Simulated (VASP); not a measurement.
# Ag (Fm-3m) in VASP: single point with LDA

Aim: the single point of Ag with LDA.

Everything below comes from runs of VASP 6.6.1. Logs are shortened: lines on timing, memory, paths and dates and some standing lists are left out, and cuts for length are marked.

## 1. The cell of the first run

It takes space group Fm-3m (No. 225, cubic). Conventional cell: a = 4.002 Å, b = 4.002 Å, c = 4.002 Å, α = 90.00°, β = 90.00°, γ = 90.00°. Ag (site symmetry m-3m) has 12 Ag at 2.83 Å within 3.7 Å.

## 2. Single point, LDA

Input file INCAR:

```
ALGO     = Normal         # electronic algorithm
EDIFF    = 1E-6           # SCF threshold, eV
ENCUT    = 500            # plane-wave cutoff, eV
GGA      = CA             # functional
GGA_COMPAT= F            
ISIF     = 2              # what is computed and relaxed
ISMEAR   = 0              # smearing method
LASPH    = T              # aspherical terms in the spheres
LCHARG   = F              # write CHGCAR
LREAL    = F              # projectors in reciprocal space
LWAVE    = F              # write WAVECAR
NBANDS   = 12             # bands
NELM     = 120            # most SCF steps
PREC     = Accurate       # precision mode
SIGMA    = 0.1            # smearing width, eV
```

Input file KPOINTS:

```
k-points
0
Gamma
  18 18 18
```

Input file POSCAR:

```
Ag
1.0
    0.0000000000      2.0011641333      2.0011641333
    2.0011641333      0.0000000000      2.0011641333
    2.0011641333      2.0011641333      0.0000000000
Ag
1
Direct
    0.0000000000      0.0000000000      0.0000000000
```

Potentials or basis: VASP PAW LDA potentials, release 64 (Ag).

Launch:

```
$ cat potpaw_LDA.64/Ag/POTCAR > POTCAR
$ mpirun -np 1 vasp_std > vasp.out
```

OUTCAR:

```text
EDIFF = 1E-6
   ENCUT = 500
   GGA = CA
   ISIF = 2
   ISMEAR = 0
   LASPH = T
   LREAL = F
   NELM = 120
   PREC = Accurate

 ion  position               nearest neighbor table
   1  0.000  0.000  0.000-

  LATTYP: Found a face centered cubic cell.
 ALAT       =     4.0023282666

  Lattice vectors:

 A1 = (   0.0000000000,   2.0011641333,   2.0011641333)
 A2 = (   2.0011641333,   0.0000000000,   2.0011641333)
 A3 = (   2.0011641333,   2.0011641333,   0.0000000000)

Analysis of symmetry for initial positions (statically):
=====================================================================
 Subroutine PRICEL returns:
 Original cell was already a primitive cell.

 Routine SETGRP: Setting up the symmetry group for a
 face centered cubic supercell.

 Subroutine GETGRP returns: Found 48 space group operations
 (whereof 48 operations were pure point group operations)
 out of a pool of 48 trial point group operations.

The static configuration has the point symmetry O_h .

Analysis of symmetry for dynamics (positions and initial velocities):
=====================================================================
 Subroutine PRICEL returns:
 Original cell was already a primitive cell.

 Routine SETGRP: Setting up the symmetry group for a
 face centered cubic supercell.

 Subroutine GETGRP returns: Found 48 space group operations
 (whereof 48 operations were pure point group operations)
 out of a pool of 48 trial point group operations.

The dynamic configuration has the point symmetry O_h .

 Subroutine INISYM returns: Found 48 space group operations
 (whereof 48 operations are pure point group operations),
 and found     1 'primitive' translations

----------------------------------------------------------------------------------------

                                     Primitive cell

  volume of cell :      16.0280

  direct lattice vectors                    reciprocal lattice vectors
     0.000000000  2.001164133  2.001164133    -0.249854568  0.249854568  0.249854568
     2.001164133  0.000000000  2.001164133     0.249854568 -0.249854568  0.249854568
     2.001164133  2.001164133  0.000000000     0.249854568  0.249854568 -0.249854568

  length of vectors
     2.830073458  2.830073458  2.830073458     0.432760806  0.432760806  0.432760806

  position of ions in fractional coordinates (direct lattice)
     0.000000000  0.000000000  0.000000000

  ion indices of the primitive-cell ions
   primitive index   ion index
                 1           1

----------------------------------------------------------------------------------------

 KPOINTS: k-points

Automatic generation of k-mesh.
 Grid dimensions read from file:
 generate k-points for:   18   18   18

 Generating k-lattice:

  Cartesian coordinates                     Fractional coordinates (reciprocal lattice)
    -0.013880809  0.013880809  0.013880809     0.055555556  0.000000000  0.000000000
     0.013880809 -0.013880809  0.013880809     0.000000000  0.055555556  0.000000000
     0.013880809  0.013880809 -0.013880809     0.000000000  0.000000000  0.055555556

  Length of vectors
     0.024042267  0.024042267  0.024042267

  Shift w.r.t. Gamma in fractional coordinates (k-lattice)
     0.000000000  0.000000000  0.000000000

 Subroutine IBZKPT returns following result:
 ===========================================

 Found    195 irreducible k-points:

 Following reciprocal coordinates:
            Coordinates               Weight
  0.000000  0.000000  0.000000      1.000000
  0.055556  0.000000  0.000000      8.000000
  0.111111  0.000000  0.000000      8.000000
  0.166667  0.000000  0.000000      8.000000
  0.222222  0.000000  0.000000      8.000000
  0.277778  0.000000  0.000000      8.000000
[... 16 lines left out ...]
 -0.277778  0.055556  0.000000     24.000000
 -0.222222  0.055556  0.000000     24.000000
 [... further k-points ...]
   k-points           NKPTS =    195   k-points in BZ     NKDIM =    195   number of bands    NBANDS=     12
   number of dos      NEDOS =    301   number of ions     NIONS =      1
   total plane-waves  NPLWV =  13824
   dimension x,y,z NGX =    24 NGY =   24 NGZ =   24
   dimension x,y,z NGXF=    48 NGYF=   48 NGZF=   48
   ions per type =               1
   NGX,Y,Z   is equivalent  to a cutoff of  14.10, 14.10, 14.10 a.u.
   NGXF,Y,Z  is equivalent  to a cutoff of  28.20, 28.20, 28.20 a.u.
 SYSTEM =  unknown system
   PREC   = accura    normal or accurate (medium, high low for compatibility)
   ISTART =      0    job   : 0-new  1-cont  2-samecut
   ICHARG =      2    charge: 1-file 2-atom 10-const
   ISPIN  =      1    spin polarized calculation?
   LNONCOLLINEAR =      F non collinear calculations
   LSORBIT =      F    spin-orbit coupling
   LASPH  =      T    aspherical Exc in radial PAW
   ENCUT  =  500.0 eV  36.75 Ry    6.06 a.u.   5.16  5.16  5.16*2*pi/ulx,y,z
   NELM   =    120;   NELMIN=  2; NELMDL= -5     # of ELM steps
   EDIFF  = 0.1E-05   stopping-criterion for ELM
   LREAL  =      F    real-space projection
   EDIFFG = 0.1E-04   stopping-criterion for IOM
   NSW    =      0    number of steps for IOM
   IBRION =     -1    ionic relax: 0-MD 1-quasi-New 2-CG
   NFREE  =      0    steps in history (QN), initial steepest desc. (CG)
   ISIF   =      2    stress and relaxation
   ISYM   =      2    0-nonsym 1-usesym 2-fastsym
   POTIM  = 0.5000    time-step for ionic-motion
   TEBEG  =    0.0;   TEEND  =   0.0 temperature during run
   PSTRESS=    0.0 pullay stress
   NELECT =      11.0000    total number of electrons
   NUPDOWN=      -1.0000    fix difference up-down
   EMIN   =  10.00;   EMAX   =-10.00  energy-range for DOS
   EFERMI =   0.00;   METHOD = LEGACY
   ISMEAR =     0;   SIGMA  =   0.10  broadening in eV -4-tet -1-fermi 0-gaus
   EFERMI_NEDOS =   21; number of points for ismear=-14 and -15
   IALGO  =     38    algorithm
   IMIX   =      4    mixing-type and parameters
     AMIX     =   0.40;   BMIX     =  1.00
     AMIX_MAG =   1.60;   BMIX_MAG =  1.00
  volume/ion in A,a.u.               =      16.03       108.16
  Fermi-wavevector in a.u.,A,eV,Ry     =   1.444042  2.728843 28.371630  2.085256
  Thomas-Fermi vector in A             =   2.562381
   LORBIT       =      0    0 simple, 1 ext, 2 COOP (PROOUT), +10 PAW based schemes
   GGA     = CA    functional components
   LHFCALC =     F    Hartree Fock is set to
   AEXX    =    0.0000 exact exchange contribution
   IVDW    =     0    specifies the selected vdW correction
   LEPSILON=     F    determine dielectric tensor
   LRPA    =     F    only Hartree local field effects (RPA)
 non-spin polarized calculation
 Gauss-broadening in eV      SIGMA  =   0.10
  energy-cutoff  :      500.00
  volume of cell :       16.03
 maximum number of plane-waves:       419
 NGX is ok and might be reduce to    24

 number of electron      11.0000002 magnetization

 Free energy of the ion-electron system (eV)
  ---------------------------------------------------
  ext. energy  EPLUGINS =         0.00000000
  ---------------------------------------------------
  free energy    TOTEN  =        -3.78481289 eV

  energy without entropy =       -3.78385844  energy(sigma->0) =       -3.78433567

 E-fermi :   9.0257     XC(G=0): -12.9504

 val. band max:        8.9886536378   @ k =   0.5000   0.2778   0.1111
 cond. band min:       9.1812288092   @ k =   0.5000   0.1111   0.0000
 fundamental gap:      0.1925751714
 Fermi energy:         9.0257253677

 k-point     1 :       0.0000    0.0000    0.0000
  band No.  band energies     occupation
      1       0.7530      2.00000
      2       4.0413      2.00000
      3       4.0413      2.00000
      4       4.0413      2.00000
      5       5.2173      2.00000
      6       5.2173      2.00000
      7      25.1831      0.00000
      8      29.0584      0.00000
      9      29.0584      0.00000
     10      29.0584      0.00000
     11      34.2354      0.00000
     12      35.6553      0.00000

 k-point     2 :       0.0556    0.0000    0.0000
  band No.  band energies     occupation
      1       0.8548      2.00000
      2       4.0151      2.00000
      3       4.0715      2.00000
      4       4.0715      2.00000
      5       5.2050      2.00000
      6       5.2050      2.00000
      7      25.2300      0.00000
      8      28.2379      0.00000
      9      29.1217      0.00000
     10      29.1217      0.00000
     11      34.4311      0.00000
     12      35.4895      0.00000

 k-point     3 :       0.1111    0.0000    0.0000
  band No.  band energies     occupation
      1       1.1492      2.00000
      2       3.9530      2.00000
      3       4.1501      2.00000
      4       4.1501      2.00000
      5       5.1806      2.00000
      6       5.1806      2.00000
      7      25.1283      0.00000
      8      26.7561      0.00000
      9      29.2865      0.00000
     10      29.2865      0.00000
     11      33.5143      0.00000
     12      34.9571      0.00000

 k-point     4 :       0.1667    0.0000    0.0000
  band No.  band energies     occupation
      1       1.5905      2.00000
      2       3.9141      2.00000
      3       4.2379      2.00000
      4       4.2379      2.00000
      5       5.1835      2.00000
      6       5.1835      2.00000
      7      23.8021      0.00000
      8      26.1906      0.00000
      9      29.4700      0.00000
     10      29.4700      0.00000
     11      32.6454      0.00000
     12      34.1201      0.00000

 k-point     5 :       0.2222    0.0000    0.0000
  band No.  band energies     occupation
      1       2.0525      2.00000
      2       4.0407      2.00000
      3       4.2761      2.00000
      4       4.2761      2.00000
      5       5.2696      2.00000
      6       5.2696      2.00000
      7      21.7301      0.00000
      8      26.0390      0.00000
      9      29.5108      0.00000
     10      29.5108      0.00000
     11      32.4033      0.00000
     12      33.2782      0.00000
[... 228 lines left out ...]
      1       2.3620      2.00000
      2       4.0423      2.00000
      3       4.1082      2.00000
      4       5.7181      2.00000
      5       5.8713      2.00000
      6       7.4585      2.00000
      7      14.8394      0.00000
      8      24.6051      0.00000
      9      26.7943      0.00000
     10      28.1356      0.00000
     11      32.8189      0.00000
     12      33.0218      0.00000

 k-point    22 :      -0.3333    0.0556    0.0000
  band No.  band energies     occupation
      1       2.4224      2.00000
      2       4.1183      2.00000
      3       4.1773      2.00000
      4       5.3077      2.00000
      5       5.6310      2.00000
      6       6.4794      2.00000
      7      16.7702      0.00000
      8      24.9086      0.00000
      9      27.1568      0.00000
     10      29.1317      0.00000
     11      32.5486      0.00000
     12      32.5967      0.00000

 k-point    23 :      -0.2778    0.0556    0.0000
  band No.  band energies     occupation
      1       2.4323      2.00000
      2       4.1864      2.00000
      3       4.2593      2.00000
      4       4.6426      2.00000
      5       5.3713      2.00000
      6       5.8957      2.00000
      7      18.8862      0.00000
      8      25.2792      0.00000
      9      27.7040      0.00000
     10      30.3007      0.00000
     11      31.9136      0.00000
     12      32.2474      0.00000

 k-point    24 :      -0.2222    0.0556    0.0000
  band No.  band energies     occupation
      1       2.2552      2.00000
      2       4.0143      2.00000
      3       4.3164      2.00000
      4       4.3231      2.00000
      5       5.1563      2.00000
      6       5.5613      2.00000
      7      21.0709      0.00000
      8      25.6169      0.00000
      9      28.2562      0.00000
     10      31.0120      0.00000
     11      31.3578      0.00000
     12      32.4859      0.00000

 [... further k-points ...]

------------------------ aborting loop because EDIFF is reached ----------------------------------------

  FORCE on cell =-STRESS in cart. coord.  units (eV):
  Direction    XX          YY          ZZ          XY          YZ          ZX
  --------------------------------------------------------------------------------------
  -------------------------------------------------------------------------------------
  Total        0.0137957      0.0137957      0.0137957     -0.0000000      0.0000000      0.0000000
  in kB        1.3790422      1.3790422      1.3790422     -0.0000000      0.0000000      0.0000000
  external PRESSURE =       1.3790422 kB  Pullay stress =       0.0000000 kB

 VOLUME and BASIS-vectors are now :
 -----------------------------------------------------------------------------
  energy-cutoff  :      500.00
  volume of cell :       16.03
      direct lattice vectors                 reciprocal lattice vectors
     0.000000000  2.001164133  2.001164133    -0.249854568  0.249854568  0.249854568
     2.001164133  0.000000000  2.001164133     0.249854568 -0.249854568  0.249854568
     2.001164133  2.001164133  0.000000000     0.249854568  0.249854568 -0.249854568

 POSITION                                       TOTAL-FORCE (eV/Angst)
 -----------------------------------------------------------------------------------
      0.00000      0.00000      0.00000         0.000000      0.000000      0.000000
 -----------------------------------------------------------------------------------
    total drift:                               -0.000000      0.000000      0.000000

  FREE ENERGIE OF THE ION-ELECTRON SYSTEM (eV)
  ---------------------------------------------------
  free  energy   TOTEN  =        -3.7848128906 eV

  energy  without entropy=       -3.7838584408  energy(sigma->0) =       -3.78433567
```

It took 20 s on 1 thread of Intel Xeon (Emerald Rapids), shared host; peak memory 0.15 GiB.

What came out:

| Item | Value |
| --- | --- |
| Free energy | -3.7848 eV |
| Pressure | 0.1 GPa |
| Band gap on the k mesh | zero (an odd number of electrons rules out a gap without spin polarisation) |

The gap in the log of VASP goes by the Fermi energy; the results here count the filled bands.